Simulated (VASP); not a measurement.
# Tc (P6_3/mmc) in VASP: relaxation of volume and atoms at fixed shape with PBEsol

Aim: the relaxation of volume and atoms at fixed shape of Tc with PBEsol.

All numbers are computed with VASP 6.6.1; they aren't measurements. Logs are shortened: lines on timing, memory, paths and dates and some standing lists are left out, and cuts for length are marked.

### Step 1. The cell of the first run

The structure is hexagonal, space group P6_3/mmc (No. 194). The conventional cell has a = 2.740 Å, b = 2.740 Å, c = 4.398 Å, α = 90.00°, β = 90.00°, γ = 120.00°. Tc (site symmetry -6m2) has 12 Tc at 2.71 to 2.74 Å within 3.6 Å.

### Step 2. Relaxation of volume and atoms at fixed shape, PBEsol

INCAR reads:

```
PREC = Accurate
ENCUT = 500
EDIFF = 1E-7
ISMEAR = 1
SIGMA = 0.1
LREAL = F
LASPH = T
NELM = 120
ALGO = Normal
ISIF = 8
LWAVE = F
LCHARG = F
GGA = PS
IBRION = 2
NSW = 50
EDIFFG = -0.02
GGA_COMPAT = F
NELMIN = 4
```

KPOINTS reads:

```
Automatic mesh
0
Gamma
  9 9 5
```

POSCAR reads:

```
Tc
1.0
    2.7400000000      0.0000000000      0.0000000000
   -1.3700000000      2.3729100000      0.0000000000
    0.0000000000      0.0000000000      4.3980000000
Tc
2
Direct
    0.3333333333      0.6666666667      0.2500000000
    0.6666666667      0.3333333333      0.7500000000
```

Potentials or basis: VASP PAW PBE potentials, release 64 (Tc_pv).

Started as:

```
cat potpaw_PBE.64/Tc_pv/POTCAR > POTCAR
mpirun -np 1 vasp_std > vasp.out
```

OUTCAR:

```text
PREC = Accurate
   ENCUT = 500
   EDIFF = 1E-7
   ISMEAR = 1
   LREAL = F
   LASPH = T
   NELM = 120
   ISIF = 8
   GGA = PS
   IBRION = 2
   NSW = 50
   EDIFFG = -0.02
   NELMIN = 4

 ion  position               nearest neighbor table
   1  0.333  0.667  0.250-   2 2.71   2 2.71   2 2.71   2 2.71   2 2.71   2 2.71
   2  0.667  0.333  0.750-   1 2.71   1 2.71   1 2.71   1 2.71   1 2.71   1 2.71

  LATTYP: Found a hexagonal cell.
 ALAT       =     2.7400000000
 C/A-ratio  =     1.6051094891

  Lattice vectors:

 A1 = (   2.7400000000,   0.0000000000,   0.0000000000)
 A2 = (  -1.3700000000,   2.3729100000,   0.0000000000)
 A3 = (   0.0000000000,   0.0000000000,   4.3980000000)

Analysis of symmetry for initial positions (statically):
=====================================================================
 Subroutine PRICEL returns:
 Original cell was already a primitive cell.

 Routine SETGRP: Setting up the symmetry group for a
 hexagonal supercell.

 Subroutine GETGRP returns: Found 24 space group operations
 (whereof 12 operations were pure point group operations)
 out of a pool of 24 trial point group operations.

The static configuration has the point symmetry D_3d.
 The point group associated with its full space group is D_6h.

Analysis of symmetry for dynamics (positions and initial velocities):
=====================================================================
 Subroutine PRICEL returns:
 Original cell was already a primitive cell.

 Routine SETGRP: Setting up the symmetry group for a
 hexagonal supercell.

 Subroutine GETGRP returns: Found 24 space group operations
 (whereof 12 operations were pure point group operations)
 out of a pool of 24 trial point group operations.

The dynamic configuration has the point symmetry D_3d.
 The point group associated with its full space group is D_6h.

 Subroutine INISYM returns: Found 24 space group operations
 (whereof 12 operations are pure point group operations),
 and found     1 'primitive' translations

----------------------------------------------------------------------------------------

                                     Primitive cell

  volume of cell :      28.5948

  direct lattice vectors                    reciprocal lattice vectors
     2.740000000  0.000000000  0.000000000     0.364963504  0.210711742  0.000000000
[... 95 lines left out ...]
   TEBEG  =    0.0;   TEEND  =   0.0 temperature during run
   PSTRESS=    0.0 pullay stress
   NELECT =      26.0000    total number of electrons
   NUPDOWN=      -1.0000    fix difference up-down
   EMIN   =  10.00;   EMAX   =-10.00  energy-range for DOS
   EFERMI =   0.00;   METHOD = LEGACY
   ISMEAR =     1;   SIGMA  =   0.10  broadening in eV -4-tet -1-fermi 0-gaus
   EFERMI_NEDOS =   21; number of points for ismear=-14 and -15
   IALGO  =     38    algorithm
   IMIX   =      4    mixing-type and parameters
     AMIX     =   0.40;   BMIX     =  1.00
     AMIX_MAG =   1.60;   BMIX_MAG =  1.00
  volume/ion in A,a.u.               =      14.30        96.48
  Fermi-wavevector in a.u.,A,eV,Ry     =   1.586002  2.997108 34.224105  2.515401
  Thomas-Fermi vector in A             =   2.685380
   LORBIT       =      0    0 simple, 1 ext, 2 COOP (PROOUT), +10 PAW based schemes
   GGA     = PS    functional components
   LHFCALC =     F    Hartree Fock is set to
   AEXX    =    0.0000 exact exchange contribution
   IVDW    =     0    specifies the selected vdW correction
   LEPSILON=     F    determine dielectric tensor
   LRPA    =     F    only Hartree local field effects (RPA)
 conjugate gradient relaxation of ions
 non-spin polarized calculation
 Methfessel and Paxton  Order N= 1 SIGMA  =   0.10
  energy-cutoff  :      500.00
  volume of cell :       28.59
 maximum number of plane-waves:       744
 NGX is ok and might be reduce to    20

--------------------------------------- Ionic step        1  -------------------------------------------

 number of electron      25.9999993 magnetization

 Free energy of the ion-electron system (eV)
  ---------------------------------------------------
  ext. energy  EPLUGINS =         0.00000000
  ---------------------------------------------------
  free energy    TOTEN  =       -22.50868505 eV

  energy without entropy =      -22.51030659  energy(sigma->0) =      -22.50922556

------------------------ aborting loop because EDIFF is reached ----------------------------------------

  FORCE on cell =-STRESS in cart. coord.  units (eV):
  Direction    XX          YY          ZZ          XY          YZ          ZX
  --------------------------------------------------------------------------------------
  -------------------------------------------------------------------------------------
  Total       -1.2382520     -1.2382524     -1.2860815      0.0000000      0.0000000      0.0000000
  in kB      -69.3797212    -69.3797442    -72.0596263      0.0000000      0.0000000      0.0000000
  external PRESSURE =     -70.2730306 kB  Pullay stress =       0.0000000 kB
[... 59 lines left out ...]
--------------------------------------- Ionic step        3  -------------------------------------------

 number of electron      26.0000002 magnetization

 Free energy of the ion-electron system (eV)
  ---------------------------------------------------
  ext. energy  EPLUGINS =         0.00000000
  ---------------------------------------------------
  free energy    TOTEN  =       -22.52276891 eV

  energy without entropy =      -22.52407077  energy(sigma->0) =      -22.52320287

 E-fermi :  13.0102     XC(G=0): -14.0760

 val. band max:       13.0004005210   @ k =   0.3333   0.0000   0.4000
 cond. band min:      13.0446273390   @ k =   0.2222  -0.0000   0.2000
 fundamental gap:      0.0442268180
 Fermi energy:        13.0102181781

 k-point     1 :       0.0000    0.0000    0.0000
  band No.  band energies     occupation
      1     -26.5760      2.00000
      2     -25.3566      2.00000
      3     -25.3566      2.00000
      4     -25.1569      2.00000
      5     -25.1569      2.00000
      6     -25.1386      2.00000
[... 457 lines left out ...]
      4     -25.7751      2.00000
      5     -25.5531      2.00000
      6     -25.5531      2.00000
[... 9 lines left out ...]
     16      15.4200      0.00000
     17      21.3871      0.00000

 [... further k-points ...]

------------------------ aborting loop because EDIFF is reached ----------------------------------------

  FORCE on cell =-STRESS in cart. coord.  units (eV):
  Direction    XX          YY          ZZ          XY          YZ          ZX
  --------------------------------------------------------------------------------------
  -------------------------------------------------------------------------------------
  Total       -0.0427256     -0.0427256     -0.0333249      0.0000000      0.0000000      0.0000000
  in kB       -2.4462941     -2.4462949     -1.9080519      0.0000000      0.0000000      0.0000000
  external PRESSURE =      -2.2668803 kB  Pullay stress =       0.0000000 kB
[... 17 lines left out ...]
  FREE ENERGIE OF THE ION-ELECTRON SYSTEM (eV)
  ---------------------------------------------------
  free  energy   TOTEN  =       -22.5227689145 eV

  energy  without entropy=      -22.5240707748  energy(sigma->0) =      -22.52320287

 reached required accuracy - stopping structural energy minimisation
```

CONTCAR:

```text
Tc
   1.00000000000000
     2.7203084216907429    0.0000000000000000    0.0000000000000000
    -1.3601542108453715    2.3558565901146644    0.0000000000000000
     0.0000000000000000    0.0000000000000000    4.3663928608014180
  Tc
     2
Direct
     0.3333333332999970    0.6666666667000030    0.2500000000000000
     0.6666666667000030    0.3333333332999970    0.7500000000000000

  0.00000000E+00  0.00000000E+00  0.00000000E+00
  0.00000000E+00  0.00000000E+00  0.00000000E+00
```

Wall time 38 s (1 thread of Intel Xeon 8481C, shared host); peak memory 0.14 GiB.

What came out:

- Free energy: -22.5228 eV
- Relaxed volume: 13.99 Å³/atom
- Relaxed cell: a = 2.720 Å, b = 2.720 Å, c = 4.366 Å, α = 90.00°, β = 90.00°, γ = 120.00°
- Space group after relaxing (to 0.1 Å): P6_3/mmc (No. 194)
- Energy gained by relaxing: 7.0 meV/atom
- Ionic steps: 3
- Pressure after relaxing: -0.2 GPa
- Band gap on the k mesh: zero (bands 13 and 14 overlap by 2.36 eV)

Step by step:
```tsv
step	energy change (eV)	largest force (eV/Å)	pressure (GPa)	volume (Å³)
1	0.0000	0.0000	-7.03	28.59
2	0.1349	0.0000	26.93	26.08
3	-0.0141	0.0000	-0.23	27.98
```

Final structure:
```cif
data_structure
_symmetry_space_group_name_H-M 'P 1'
_symmetry_Int_Tables_number 1
_cell_length_a 2.7203
_cell_length_b 2.7203
_cell_length_c 4.3664
_cell_angle_alpha 90.000
_cell_angle_beta 90.000
_cell_angle_gamma 120.000
_cell_volume 27.98
loop_
_atom_site_label
_atom_site_type_symbol
_atom_site_fract_x
_atom_site_fract_y
_atom_site_fract_z
_atom_site_occupancy
Tc1 Tc 0.33333 0.66667 0.25000 1
Tc2 Tc 0.66667 0.33333 0.75000 1
```

Caveat: the PAW data sets were made with another functional, which shifts forces and pressure a little.

The gap in the log of VASP goes by the Fermi energy; the results here count the filled bands.